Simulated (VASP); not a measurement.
AlAu2, 3 atoms in the cell. The typed cell holds 3 atoms: a = 4.994 Å, b = 4.994 Å, c = 4.994 Å, α = 140.89°, β = 140.89°, γ = 56.50°.  This cell differs from its parent crystal: atoms moved at random.

- Program: VASP 6.6.1
- Task: single point
- Functional: PBEsol
- Potentials or basis: VASP PAW PBE potentials, release 64 (Au, Al)
- Cutoff: 520 eV
- k mesh: 11 × 11 × 11
- Occupations: fermi-dirac, width 0.05 eV
- Spin: no spin polarisation
- Dipole correction: no
- Further INCAR settings: ALGO = Fast; EDIFF = 1e-06; NBANDS = 20

Potentials or basis: VASP PAW PBE potentials, release 64 (Au, Al).

The run is started by

```bash
$ cat potpaw_PBE.64/Au/POTCAR potpaw_PBE.64/Al/POTCAR > POTCAR
$ mpirun -np 1 vasp_std > vasp.out
```

Hardware: 1 thread of Intel(R) Xeon(R) 6975P-C (Granite Rapids), with other jobs on the host.

Question: How long does it take, and how much memory?

Answer: Wall time 8.6 min on 1 thread of Intel(R) Xeon(R) 6975P-C (Granite Rapids), with other jobs on the host, peak memory 0.71 GiB. Counts: scf iterations 13, k points 666.
